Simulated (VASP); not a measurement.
# GePt (Pnma) in VASP: relaxation of cell and atoms with PBE

Aim: the relaxation of cell and atoms of GePt with PBE.

Program: VASP 6.6.1. These are calculated values, not measurements. Logs are shortened: lines on timing, memory, paths and dates and some standing lists are left out, and cuts for length are marked.

### 1 The cell of the first run

The structure is orthorhombic, space group Pnma (No. 62). Conventional cell: a = 5.814 Å, b = 3.735 Å, c = 6.247 Å, α = 90.00°, β = 90.00°, γ = 90.00°. Ge (site symmetry m) has 6 Pt at 2.51 to 2.69 Å and 2 Ge at 3.10 Å within 3.3 Å. Pt (site symmetry m) has 6 Ge at 2.51 to 2.69 Å and 4 Pt at 2.99 to 3.08 Å within 3.3 Å.

### 2 Relaxation of cell and atoms, PBE

Input file INCAR:

```
ALGO = Fast ; EDIFF = 1E-6
EDIFFG = -0.01 ; ENCUT = 600
GGA = PE ; IBRION = 2
ISIF = 3 ; ISMEAR = 0
KPAR = 4 ; LASPH = True
LCHARG = False ; LREAL = False
LWAVE = False ; NELM = 80
NSW = 100 ; PREC = Accurate
SIGMA = 0.1
```

Input file KPOINTS:

```
k-points
0
Gamma
  6 8 6
```

Input file POSCAR:

```
GePt
1.0
    5.8143369576      0.0000000000      0.0000000000
    0.0000000000      3.7353809560      0.0000000000
    0.0000000000      0.0000000000      6.2468066401
Ge Pt
4 4
Direct
    0.1910254782      0.2500000000      0.5872071359
    0.3089745218      0.7500000000      0.0872071359
    0.8089745218      0.7500000000      0.4127928641
    0.6910254782      0.2500000000      0.9127928641
    0.4973971752      0.2500000000      0.3042435593
    0.0026028248      0.7500000000      0.8042435593
    0.5026028248      0.7500000000      0.6957564407
    0.9973971752      0.2500000000      0.1957564407
```

Potentials or basis: VASP PAW PBE potentials, release 64 (Ge_d, Pt).

The run is started by

```bash
$ cat potpaw_PBE.64/Ge_d/POTCAR potpaw_PBE.64/Pt/POTCAR > POTCAR
$ mpirun -np 4 vasp_std > vasp.out
```

OUTCAR:

```text
EDIFF = 1E-6
   EDIFFG = -0.01
   ENCUT = 600
   GGA = PE
   IBRION = 2
   ISIF = 3
   ISMEAR = 0
   LASPH = True
   LREAL = False
   NELM = 80
   NSW = 100
   PREC = Accurate

 ion  position               nearest neighbor table
   1  0.191  0.250  0.587-   5 2.51   6 2.55   6 2.55   7 2.69   7 2.69   8 2.69
   2  0.309  0.750  0.087-   6 2.51   5 2.55   5 2.55   8 2.69   8 2.69   7 2.69
   3  0.809  0.750  0.413-   7 2.51   8 2.55   8 2.55   5 2.69   5 2.69   6 2.69
   4  0.691  0.250  0.913-   8 2.51   7 2.55   7 2.55   6 2.69   6 2.69   5 2.69
   5  0.497  0.250  0.304-   1 2.51   2 2.55   2 2.55   3 2.69   3 2.69   4 2.69   8 2.99   8 2.99
                             7 3.08   7 3.08
   6  0.003  0.750  0.804-   2 2.51   1 2.55   1 2.55   4 2.69   4 2.69   3 2.69   7 2.99   7 2.99
                             8 3.08   8 3.08
   7  0.503  0.750  0.696-   3 2.51   4 2.55   4 2.55   1 2.69   1 2.69   2 2.69   6 2.99   6 2.99
                             5 3.08   5 3.08
   8  0.997  0.250  0.196-   4 2.51   3 2.55   3 2.55   2 2.69   2 2.69   1 2.69   5 2.99   5 2.99
                             6 3.08   6 3.08

  LATTYP: Found a simple orthorhombic cell.
 ALAT       =     3.7353809560
 B/A-ratio  =     1.5565579592
 C/A-ratio  =     1.6723345527

  Lattice vectors:

 A1 = (   0.0000000000,  -3.7353809560,   0.0000000000)
 A2 = (   5.8143369576,   0.0000000000,   0.0000000000)
 A3 = (   0.0000000000,   0.0000000000,   6.2468066401)

Analysis of symmetry for initial positions (statically):
=====================================================================
 Subroutine PRICEL returns:
 Original cell was already a primitive cell.

 Routine SETGRP: Setting up the symmetry group for a
 simple orthorhombic supercell.

 Subroutine GETGRP returns: Found  8 space group operations
 (whereof  2 operations were pure point group operations)
 out of a pool of  8 trial point group operations.

The static configuration has the point symmetry S_2 .
 The point group associated with its full space group is D_2h.

Analysis of symmetry for dynamics (positions and initial velocities):
=====================================================================
 Subroutine PRICEL returns:
 Original cell was already a primitive cell.

 Routine SETGRP: Setting up the symmetry group for a
 simple orthorhombic supercell.

 Subroutine GETGRP returns: Found  8 space group operations
 (whereof  2 operations were pure point group operations)
 out of a pool of  8 trial point group operations.

The dynamic configuration has the point symmetry S_2 .
 The point group associated with its full space group is D_2h.

 Subroutine INISYM returns: Found  8 space group operations
 (whereof  2 operations are pure point group operations),
 and found     1 'primitive' translations

----------------------------------------------------------------------------------------

                                     Primitive cell

  volume of cell :     135.6729

  direct lattice vectors                    reciprocal lattice vectors
     5.814336958  0.000000000  0.000000000     0.171988656  0.000000000  0.000000000
     0.000000000  3.735380956  0.000000000     0.000000000  0.267710312  0.000000000
     0.000000000  0.000000000  6.246806640     0.000000000  0.000000000  0.160081792

  length of vectors
     5.814336958  3.735380956  6.246806640     0.171988656  0.267710312  0.160081792

  position of ions in fractional coordinates (direct lattice)
     0.191025478  0.250000000  0.587207136
     0.308974522  0.750000000  0.087207136
     0.808974522  0.750000000  0.412792864
     0.691025478  0.250000000  0.912792864
     0.497397175  0.250000000  0.304243559
     0.002602825  0.750000000  0.804243559
     0.502602825  0.750000000  0.695756441
     0.997397175  0.250000000  0.195756441

  ion indices of the primitive-cell ions
   primitive index   ion index
                 1           1
                 2           2
                 3           3
                 4           4
                 5           5
                 6           6
                 7           7
                 8           8

----------------------------------------------------------------------------------------

 KPOINTS: k-points

Automatic generation of k-mesh.
 Grid dimensions read from file:
 generate k-points for:    6    8    6

 Generating k-lattice:

  Cartesian coordinates                     Fractional coordinates (reciprocal lattice)
     0.028664776  0.000000000  0.000000000     0.166666667  0.000000000  0.000000000
     0.000000000  0.033463789  0.000000000     0.000000000  0.125000000  0.000000000
     0.000000000  0.000000000  0.026680299     0.000000000  0.000000000  0.166666667

  Length of vectors
     0.028664776  0.033463789  0.026680299

  Shift w.r.t. Gamma in fractional coordinates (k-lattice)
     0.000000000  0.000000000  0.000000000

 Subroutine IBZKPT returns following result:
 ===========================================

 Found     80 irreducible k-points:

 Following reciprocal coordinates:
            Coordinates               Weight
  0.000000  0.000000  0.000000      1.000000
  0.166667  0.000000  0.000000      2.000000
  0.333333  0.000000  0.000000      2.000000
  0.500000  0.000000  0.000000      1.000000
  0.000000  0.125000  0.000000      2.000000
  0.166667  0.125000  0.000000      4.000000
[... 16 lines left out ...]
  0.333333  0.000000  0.166667      4.000000
  0.500000  0.000000  0.166667      2.000000
 [... further k-points ...]
   k-points           NKPTS =     80   k-points in BZ     NKDIM =     80   number of bands    NBANDS=     57
   number of dos      NEDOS =    301   number of ions     NIONS =      8
   total plane-waves  NPLWV =  72000
   dimension x,y,z NGX =    48 NGY =   30 NGZ =   50
   dimension x,y,z NGXF=    96 NGYF=   60 NGZF=  100
   ions per type =               4   4
   NGX,Y,Z   is equivalent  to a cutoff of  13.72, 13.35, 13.31 a.u.
   NGXF,Y,Z  is equivalent  to a cutoff of  27.45, 26.70, 26.61 a.u.
 SYSTEM =  unknown system
   PREC   = accura    normal or accurate (medium, high low for compatibility)
   ISTART =      0    job   : 0-new  1-cont  2-samecut
   ICHARG =      2    charge: 1-file 2-atom 10-const
   ISPIN  =      1    spin polarized calculation?
   LNONCOLLINEAR =      F non collinear calculations
   LSORBIT =      F    spin-orbit coupling
   LASPH  =      T    aspherical Exc in radial PAW
   ENCUT  =  600.0 eV  44.10 Ry    6.64 a.u.  11.61  7.46 12.48*2*pi/ulx,y,z
   NELM   =     80;   NELMIN=  2; NELMDL= -5     # of ELM steps
   EDIFF  = 0.1E-05   stopping-criterion for ELM
   LREAL  =      F    real-space projection
   EDIFFG = -.1E-01   stopping-criterion for IOM
   NSW    =    100    number of steps for IOM
   IBRION =      2    ionic relax: 0-MD 1-quasi-New 2-CG
   NFREE  =      1    steps in history (QN), initial steepest desc. (CG)
   ISIF   =      3    stress and relaxation
   ISYM   =      2    0-nonsym 1-usesym 2-fastsym
   POTIM  = 0.5000    time-step for ionic-motion
   TEBEG  =    0.0;   TEEND  =   0.0 temperature during run
   PSTRESS=    0.0 pullay stress
   NELECT =      96.0000    total number of electrons
   NUPDOWN=      -1.0000    fix difference up-down
   EMIN   =  10.00;   EMAX   =-10.00  energy-range for DOS
   EFERMI =   0.00;   METHOD = LEGACY
   ISMEAR =     0;   SIGMA  =   0.10  broadening in eV -4-tet -1-fermi 0-gaus
   EFERMI_NEDOS =   21; number of points for ismear=-14 and -15
   IALGO  =     68    algorithm
   IMIX   =      4    mixing-type and parameters
     AMIX     =   0.40;   BMIX     =  1.00
     AMIX_MAG =   1.60;   BMIX_MAG =  1.00
  volume/ion in A,a.u.               =      16.96       114.45
  Fermi-wavevector in a.u.,A,eV,Ry     =   1.458817  2.756765 28.955204  2.128147
  Thomas-Fermi vector in A             =   2.575457
   LORBIT       =      0    0 simple, 1 ext, 2 COOP (PROOUT), +10 PAW based schemes
   GGA     = PE    functional components
   LHFCALC =     F    Hartree Fock is set to
   AEXX    =    0.0000 exact exchange contribution
   IVDW    =     0    specifies the selected vdW correction
   LEPSILON=     F    determine dielectric tensor
   LRPA    =     F    only Hartree local field effects (RPA)
 conjugate gradient relaxation of ions
 non-spin polarized calculation
 RMM-DIIS sequential band-by-band and
 Gauss-broadening in eV      SIGMA  =   0.10
  energy-cutoff  :      600.00
  volume of cell :      135.67
 maximum number of plane-waves:      4573
 NGX is ok and might be reduce to    48

--------------------------------------- Ionic step        1  -------------------------------------------

 number of electron      95.9999986 magnetization

 Free energy of the ion-electron system (eV)
  ---------------------------------------------------
  ext. energy  EPLUGINS =         0.00000000
  ---------------------------------------------------
  free energy    TOTEN  =       -46.16447424 eV

  energy without entropy =      -46.15181216  energy(sigma->0) =      -46.15814320

------------------------ aborting loop because EDIFF is reached ----------------------------------------

  FORCE on cell =-STRESS in cart. coord.  units (eV):
  Direction    XX          YY          ZZ          XY          YZ          ZX
  --------------------------------------------------------------------------------------
  -------------------------------------------------------------------------------------
  Total        0.0866923      0.2713145     -0.6751120      0.0000000      0.0000000      0.0000000
  in kB        1.0237599      3.2039848     -7.9724760      0.0000000      0.0000000      0.0000000
  external PRESSURE =      -1.2482437 kB  Pullay stress =       0.0000000 kB
[... 107 lines left out ...]
  FREE ENERGIE OF THE ION-ELECTRON SYSTEM (eV)
  ---------------------------------------------------
  free  energy   TOTEN  =       -46.1715365640 eV

  energy  without entropy=      -46.1578373168  energy(sigma->0) =      -46.16468694

[... ionic steps 4 to 11 ...]

--------------------------------------- Ionic step       12  -------------------------------------------

 number of electron      95.9999988 magnetization

------------------------ aborting loop because EDIFF is reached ----------------------------------------

  FORCE on cell =-STRESS in cart. coord.  units (eV):
  Direction    XX          YY          ZZ          XY          YZ          ZX
  --------------------------------------------------------------------------------------
  -------------------------------------------------------------------------------------
  Total        0.0700241      0.0916464      0.0501173      0.0000000      0.0000000      0.0000000
  in kB        0.8308363      1.0873845      0.5946422      0.0000000      0.0000000      0.0000000
  external PRESSURE =       0.8376210 kB  Pullay stress =       0.0000000 kB
[... 69 lines left out ...]
  energy  without entropy=      -46.1622215438  energy(sigma->0) =      -46.16917966

--------------------------------------- Ionic step       14  -------------------------------------------

 number of electron      95.9999988 magnetization

 Free energy of the ion-electron system (eV)
  ---------------------------------------------------
  ext. energy  EPLUGINS =         0.00000000
  ---------------------------------------------------
  free energy    TOTEN  =       -46.17613709 eV

  energy without entropy =      -46.16221960  energy(sigma->0) =      -46.16917835

 E-fermi :   9.0653     XC(G=0): -12.2111

 val. band max:        9.0651269502   @ k =   0.5000   0.0000   0.0000
 cond. band min:       9.0716106538   @ k =   0.0000   0.0000   0.5000
 fundamental gap:      0.0064837036
 Fermi energy:         9.0653226710

 k-point     1 :       0.0000    0.0000    0.0000
  band No.  band energies     occupation
      1     -16.0280      2.00000
      2     -16.0215      2.00000
      3     -16.0207      2.00000
      4     -16.0181      2.00000
      5     -16.0085      2.00000
      6     -15.9982      2.00000
[... 1429 lines left out ...]
     56      13.2739      0.00000
     57      13.4962      0.00000

 [... further k-points ...]

------------------------ aborting loop because EDIFF is reached ----------------------------------------

  FORCE on cell =-STRESS in cart. coord.  units (eV):
  Direction    XX          YY          ZZ          XY          YZ          ZX
  --------------------------------------------------------------------------------------
  -------------------------------------------------------------------------------------
  Total        0.0031407      0.0472377     -0.0042481      0.0000000      0.0000000      0.0000000
  in kB        0.0372555      0.5603460     -0.0503918      0.0000000      0.0000000      0.0000000
  external PRESSURE =       0.1824032 kB  Pullay stress =       0.0000000 kB
[... 23 lines left out ...]
  FREE ENERGIE OF THE ION-ELECTRON SYSTEM (eV)
  ---------------------------------------------------
  free  energy   TOTEN  =       -46.1761370946 eV

  energy  without entropy=      -46.1622196043  energy(sigma->0) =      -46.16917835

 reached required accuracy - stopping structural energy minimisation
```

Run time: 40 min. Hardware: 4 MPI ranks of Oxide Virtual Turin-like, shared host; peak memory 0.67 GiB.

Results:

```
Free energy                           : -46.1761 eV
Relaxed volume                        : 16.88 Å³/atom
Relaxed cell                          : a = 5.820 Å, b = 3.751 Å, c = 6.186 Å, α = 90.00°, β = 90.00°, γ = 90.00°
Space group after relaxing (to 0.1 Å) : Pnma (No. 62)
Energy gained by relaxing             : 1.5 meV/atom
Ionic steps                           : 14
Pressure after relaxing               : 0.0 GPa
Largest force after relaxing          : 0.006 eV/Å
Band gap on the k mesh                : zero (bands 48 and 49 overlap by 1.45 eV)
```

Forces on the atoms (eV/Å):
```
Ge   0.000  0.000  0.000
Ge   0.000  0.000  0.000
Ge   0.000  0.000  0.000
Ge   0.000  0.000  0.000
Pt  -0.005  0.000  0.003
Pt   0.005  0.000  0.003
Pt   0.005  0.000 -0.003
Pt  -0.005  0.000 -0.003
```

The path:
```
step  energy change (eV)  largest force (eV/Å)  pressure (GPa)  volume (Å³)
   1              0.0000                0.0882           -0.12       135.67
   2             -0.0048                0.0895            0.01       135.41
   3             -0.0071                0.1008            0.22       135.17
   4             -0.0052                0.1410            0.67       134.69
   5             -0.0074                0.1113            0.31       135.04
   6             -0.0099                0.0532           -0.31       135.47
   7             -0.0099                0.0447           -0.34       135.52
   8             -0.0113                0.0245            0.09       135.06
   9             -0.0113                0.0250            0.11       135.05
  10             -0.0116                0.0110           -0.04       135.14
  11             -0.0116                0.0092           -0.08       135.16
  12             -0.0117                0.0052            0.08       135.03
  13             -0.0117                0.0045            0.07       135.06
  14             -0.0117                0.0055            0.02       135.07
```

Final structure:
```cif
data_structure
_symmetry_space_group_name_H-M 'P 1'
_symmetry_Int_Tables_number 1
_cell_length_a 5.8197
_cell_length_b 3.7515
_cell_length_c 6.1864
_cell_angle_alpha 90.000
_cell_angle_beta 90.000
_cell_angle_gamma 90.000
_cell_volume 135.07
loop_
_atom_site_label
_atom_site_type_symbol
_atom_site_fract_x
_atom_site_fract_y
_atom_site_fract_z
_atom_site_occupancy
Ge1 Ge 0.18666 0.25000 0.58814 1
Ge2 Ge 0.31334 0.75000 0.08814 1
Ge3 Ge 0.81334 0.75000 0.41186 1
Ge4 Ge 0.68666 0.25000 0.91186 1
Pt1 Pt 0.49768 0.25000 0.30736 1
Pt2 Pt 0.00232 0.75000 0.80736 1
Pt3 Pt 0.50232 0.75000 0.69264 1
Pt4 Pt 0.99768 0.25000 0.19264 1
```

Caveat: spin-orbit coupling is left out, which moves the levels of the heavy elements.
